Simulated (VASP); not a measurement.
The system is SnGe2.

```
Sn Ge
1.0
     4.47396    0.00000    0.00000
    -2.23698    3.87457    0.00000
     0.00000    0.00000    4.01616
Sn Ge
1 2
Direct
  0.00000 0.00000 0.50000
  0.33333 0.66667 0.50000
  0.66667 0.33333 0.50000
```

The cell was generated, and may not be a known phase.

| Item | Value |
| --- | --- |
| Program | VASP 6.6.1 |
| Task | relaxation of cell and atoms |
| Functional | PBE |
| Potentials or basis | VASP PAW PBE potentials, release 64 (Sn_d, Ge_d) |
| Cutoff | 500 eV |
| k mesh | 5 × 5 × 5 |
| Occupations | gaussian, width 0.2 eV |
| Spin | no spin polarisation |

At the start: pressure 26.1 GPa; volume 23.21 Å³/atom.

Task: How do energy, volume and symmetry change on relaxing?

Result: Over 16 steps the energy falls by 895.0 meV/atom and the volume is 22.64 Å³/atom (-2.4 %); space group P6/mmm (No. 191, to 0.1 Å) before and after.

Step by step:
```tsv
step	energy change (eV)	largest force (eV/Å)	pressure (GPa)	volume (Å³)
1	0.0000	0.0000	26.12	69.62
2	-0.7304	0.0000	-7.70	112.65
3	-1.6923	0.0000	-2.22	88.37
4	-1.6970	0.0000	-1.69	87.58
5	-1.6979	0.0000	-1.27	87.03
6	-1.7629	0.0000	-1.43	84.70
7	-2.0668	0.0000	-1.46	77.65
8	-2.5423	0.0000	5.83	63.26
9	-2.1405	0.0000	14.38	57.26
10	-2.5471	0.0000	6.34	62.70
11	-2.5650	0.0000	6.45	62.45
12	-2.5712	0.0000	6.68	62.17
13	-2.5890	0.0000	6.05	62.61
14	-2.6327	0.0000	4.31	63.95
15	-2.6797	0.0000	1.26	66.69
16	-2.6850	0.0000	0.12	67.93
```

Final structure:
```
Sn Ge
1.0
     5.26309    0.00000    0.00000
    -2.63155    4.55797    0.00000
     0.00000    0.00000    2.83166
Sn Ge
1 2
Direct
  0.00000 0.00000 0.50000
  0.33333 0.66667 0.50000
  0.66667 0.33333 0.50000
```

Caveat: a cell axis changed by over 15 % at a fixed basis, so the end point is rough.

Timing: the PBE cell relaxation behind this (3 atoms in its input) needed 5.1 min of wall time on one MPI rank of Intel Xeon (Emerald Rapids). Launch command: `mpirun -np 1 vasp_std > vasp.out`. The host was shared, so the time is rough.
